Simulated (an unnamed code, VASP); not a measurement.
# Ge3Pt: VASP beside the unnamed code

Contents of INCAR:

```
ALGO     = Normal         # electronic algorithm
EDIFF    = 1E-6           # SCF threshold, eV
EDIFFG   = -0.04          # ionic threshold
ENCUT    = 600            # plane-wave cutoff, eV
GGA      = PE             # functional
IBRION   = 2              # ionic algorithm
ISIF     = 3              # what is computed and relaxed
ISMEAR   = 0              # smearing method
LASPH    = True           # aspherical terms in the spheres
LCHARG   = False          # write CHGCAR
LREAL    = False          # projectors in reciprocal space
LWAVE    = False          # write WAVECAR
NELM     = 80             # most SCF steps
NSW      = 90             # ionic steps
PREC     = Accurate       # precision mode
SIGMA    = 0.1            # smearing width, eV
```

Contents of KPOINTS:

```
k-points
0
Gamma
  4 4 4
```

The input POSCAR:

```
Ge3Pt
1.0
    4.0433289671      0.0000000000      0.0000000000
    0.0000000000      4.0433289671      0.0000000000
    0.0000000000      0.0000000000      4.0017691887
Ge Pt
3 1
Direct
    0.0000000000      0.5000000000      0.5000000000
    0.5000000000      0.0000000000      0.5000000000
    0.5000000000      0.5000000000      0.0000000000
    0.0000000000      0.0000000000      0.0000000000
```

Input for the unnamed code:

```yaml
crystal:
  lattice:
    - [4.0433289671, 0.0, 0.0]
    - [0.0, 4.0433289671, 0.0]
    - [0.0, 0.0, 4.0017691887]
  atoms:
    - { symbol: Ge, position: [0.0, 0.5, 0.5] }
    - { symbol: Ge, position: [0.5, 0.0, 0.5] }
    - { symbol: Ge, position: [0.5, 0.5, 0.0] }
    - { symbol: Pt, position: [0.0, 0.0, 0.0] }
basis:
  ecutwfc: 420
kpoints:
  mp_grid: { grid: [4, 4, 4] }
hamiltonian:
  xc: pbe
scf:
  occupations: { method: gaussian, width: 0.1 }
  lower_state_search: "off"
output:
  forces: true
  stress: true
  eigenvalues: true
relax:
  adjacent_minimum: "off"
  f_tol: 0.04
  max_steps: 70
  cell: { stress_tol: 0.4 }
```

Alike in both runs: task relaxation of cell and atoms; functional PBE; k mesh 4 × 4 × 4; occupations gaussian, width 0.1 eV; no spin polarisation.

```csv
,VASP,unnamed code
version,VASP 6.6.1,unnamed code
potentials or method,"VASP PAW PBE potentials, release 64 (Ge_d, Pt)","scalar-relativistic, plane waves, PAW"
plane-wave cutoff (eV),600,420
valence electrons in the cell,52,60
```

The unnamed code gave:

| Quantity | Value |
| --- | --- |
| gap on the k mesh at the Fermi level, each at its own relaxed structure (eV) | none |
| relaxed volume (Å³/atom) | 17.82 |
| relaxed length of the cell vector where the two differ most in proportion (Å) | 4.155 |

**Question.** Which values does VASP return?

**Answer.** gap on the k mesh at the Fermi level, each at its own relaxed structure (eV): none; relaxed volume (Å³/atom): 17.86; relaxed length of the cell vector where the two differ most in proportion (Å): 4.163.

A gap of «none» marks a metal or a gap that the smearing closes. VASP's potentials hold 52 valence electrons a cell and the unnamed code's 60, so a difference there can come from the potentials and not from the codes.

The k mesh is coarse, so the values compare programs but aren't converged. Spin-orbit coupling is off throughout.

Time and hardware:

- unnamed code: 15 s of wall time on 1 thread of an Intel Xeon Platinum 8375C (Ice Lake), started by `dft run input.yaml --threads 1 --pin off --max-ram 2560MiB --backend cpu --events-out ev --progress --plain --runs-dir out`.

Each run was timed once on a host shared with other jobs, which can slow it. The unnamed code's time covers its whole relaxation, of 5 steps. The unnamed code was a development build. These times show the scale of the cost.
